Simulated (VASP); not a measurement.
Input of a VASP 6.6.1 run:

File INCAR:

```
SYSTEM = Mo
ALGO = Fast ; EDIFF = 1E-6
ENCUT = 520 ; GGA = PS
ISIF = 2 ; ISMEAR = 0
LASPH = .True. ; LCHARG = .False.
LREAL = .False. ; LWAVE = .False.
NBANDS = 73 ; NELM = 80
PREC = Accurate ; SIGMA = 0.1
```

KPOINTS

```
k-points
0
Gamma
  18 18 3
  0 0 0
```

POSCAR

```
Mo
1.0
    2.7450314127      0.0000000000      0.0000000000
   -1.3725157064      2.3772669375      0.0000000000
    0.0000000000      0.0000000000     21.4876312665
Mo
9
Direct
    0.0000000000      0.0000000000      0.0000000000
    0.3333333333      0.6666666667      0.1107482711
    0.0000000000      0.0000000000      0.2225850622
    0.3333333333      0.6666666667      0.3333333333
    0.6666666667      0.3333333333      0.4440816044
    0.3333333333      0.6666666667      0.5559183956
    0.6666666667      0.3333333333      0.6666666667
    0.0000000000      0.0000000000      0.7774149378
    0.6666666667      0.3333333333      0.8892517289
```

Potentials or basis: VASP PAW PBE potentials, release 64 (Mo_sv).

The run is started by

```sh
$ cat potpaw_PBE.64/Mo_sv/POTCAR > POTCAR
$ mpirun -np 1 vasp_std > vasp.out
```

(1) What does it give for the pressure?

(2) Estimate the band gap on the k mesh.

## Answers

(1) 0.5 GPa.

(2) zero (bands 63 and 64 overlap by 1.56 eV).

Caveat: the PAW data sets were made with another functional, which shifts forces and pressure a little.

The PBEsol single point behind this (9 atoms in its input) took 32 min of wall time on one MPI rank of virtual AMD Turin. The host was shared with other jobs, which can slow a run.
